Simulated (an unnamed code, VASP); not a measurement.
# LiBr in VASP and in the unnamed code

```
Li Br
1.0
     0.00000    2.74450    2.74450
     2.74450    0.00000    2.74450
     2.74450    2.74450    0.00000
Li Br
1 1
Direct
  0.00000 0.00000 0.00000
  0.50000 0.50000 0.50000
```

Alike in both runs: task electric field gradients; functional LDA; k mesh 8 × 8 × 8; occupations fermi-dirac, width 0.03 eV; no spin polarisation.

|  | VASP | unnamed code |
| --- | --- | --- |
| version | VASP 6.6.1 | unnamed code |
| potentials or method | VASP PAW LDA potentials, release 64 (Li_sv, Br) | PAW with the unnamed code's default frozen-core files, scalar-relativistic |
| plane-wave cutoff (eV) | 650 | 420 |
| valence electrons in the cell | 10 | 10 |

```tsv
	VASP	unnamed code	unnamed code less VASP
gap on the k mesh at the Fermi level (eV)	4.69	4.67	-0.021
pressure (GPa)	-2.7	-2.7	+0.05
```

LDA's correlation is that of Perdew and Zunger in VASP and of Perdew and Wang (1992) in the unnamed code.

Time and hardware:

- unnamed code: 2.9 s of wall time on 1 thread of an Arm Neoverse V1, started by `dft run input.yaml --threads 1 --pin off --max-ram 2048MiB --backend cpu --events-out ev --progress --plain --runs-dir out`.

Each run was timed once on a host shared with other jobs, which can slow it. A run may also have computed things that aren't shown. The unnamed code was a development build. These times show the scale of the cost.
